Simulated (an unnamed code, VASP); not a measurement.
Ta2AlC2N in VASP and in the unnamed code

Contents of INCAR:

```
SYSTEM = Ta2AlC2N
PREC     = Accurate       ! precision mode
ENCUT    = 600            ! plane-wave cutoff, eV
EDIFF    = 1E-6           ! SCF threshold, eV
ISMEAR   = 0              ! smearing method
SIGMA    = 0.1            ! smearing width, eV
LREAL    = .False.        ! projectors in reciprocal space
LASPH    = .True.         ! aspherical terms in the spheres
NELM     = 200            ! most SCF steps
ALGO     = Normal         ! electronic algorithm
ISIF     = 2              ! what is computed and relaxed
LWAVE    = .False.        ! write WAVECAR
LCHARG   = .False.        ! write CHGCAR
ISPIN    = 2              ! spin polarisation
MAGMOM   = 1 1 0 0 0 0    ! initial moments
LORBIT   = 11             ! projections on sites
LMAXMIX  = 4              ! l up to which the mixer works
GGA      = PE             ! functional
NBANDS   = 32             ! bands
GGA_COMPAT= .False.
```

KPOINTS

```
Automatic mesh
0
Gamma
  6 6 6
  0 0 0
```

Contents of POSCAR:

```
Ta2AlC2N
1.0
   -1.9423436500      1.9423436500      5.1790373600
    1.9423436500     -1.9423436500      5.1790373600
    1.9423436500      1.9423436500     -5.1790373600
Ta Al C N
2 1 2 1
Direct
    0.6457520100      0.6457520100      0.0000000000
    0.3542479900      0.3542479900      0.0000000000
    0.0000000000      0.0000000000      0.0000000000
    0.2500000000      0.7500000000      0.5000000000
    0.7500000000      0.2500000000      0.5000000000
    0.5000000000      0.5000000000      0.0000000000
```

Input for the unnamed code:

```yaml
crystal:
  lattice:
    - [-1.94234365, 1.94234365, 5.17903736]
    - [1.94234365, -1.94234365, 5.17903736]
    - [1.94234365, 1.94234365, -5.17903736]
  atoms:
    - { symbol: Ta, position: [0.64575201, 0.64575201, 0.0], spin: 1.0 }
    - { symbol: Ta, position: [0.35424799, 0.35424799, 0.0], spin: 1.0 }
    - { symbol: Al, position: [0.0, 0.0, 0.0] }
    - { symbol: C, position: [0.25, 0.75, 0.5] }
    - { symbol: C, position: [0.75, 0.25, 0.5] }
    - { symbol: "N", position: [0.5, 0.5, 0.0] }
basis:
  ecutwfc: 420
kpoints:
  mp_grid: { grid: [6, 6, 6] }
hamiltonian:
  xc: pbe
scf:
  occupations: { method: gaussian, width: 0.1 }
  lower_state_search: "off"
output:
  forces: true
  stress: true
  eigenvalues: true
  populations: true
magnetization:
  spin_polarized: true
```

Change from the starting cell: species swapped into the SmB2Rh2C type (I4/mmm, No. 139).

Alike in both runs: task single point; functional PBE; k mesh 6 × 6 × 6; occupations gaussian, width 0.1 eV; collinear spin.

```csv
,VASP,unnamed code
version,VASP 6.6.1,unnamed code
potentials or method,"VASP PAW PBE potentials, release 64 (Ta_pv, Al, C, N)","scalar-relativistic, plane waves, PAW"
plane-wave cutoff (eV),600,420
valence electrons in the cell,38,42
```

The unnamed code gave:

| Quantity | Value |
| --- | --- |
| gap on the k mesh at the Fermi level (eV) | none |
| rms of the force components (eV/Å) | 11.033 |
| net moment per atom (μB) | 0.00 |

Question: What did VASP give for the same quantities?

Answer: gap on the k mesh at the Fermi level (eV): none; rms of the force components (eV/Å): 11.710; net moment per atom (μB): 0.00.

Atom by atom the forces differ by 0.676 eV/Å (rms over components). A gap of «none» marks a metal or a gap that the smearing closes. VASP's potentials hold 38 valence electrons a cell and the unnamed code's 42, so a difference there can come from the potentials and not from the codes. The unnamed code's warnings: seeded moment not kept.

The k mesh is coarse, so the values compare programs but aren't converged. Spin-orbit coupling is off throughout.

Run times:

|  | VASP | unnamed code |
| --- | --- | --- |
| wall time | not given | 30 s |
| run on | 1 core | 1 thread |
| processor | virtual AMD Turin | Intel Xeon at 2.5 GHz (Skylake/Cascade Lake) |
| launch command | `mpirun -np 1 vasp_std > vasp.out` | `dft run input.yaml --threads 1 --pin off --max-ram 2560MiB --backend cpu --events-out ev --progress --plain --runs-dir out` |

Each time is that of a single run on a host shared with other jobs, which can slow it. A time includes anything else that the run computed. The unnamed code was a development build. These times show the scale of the cost.
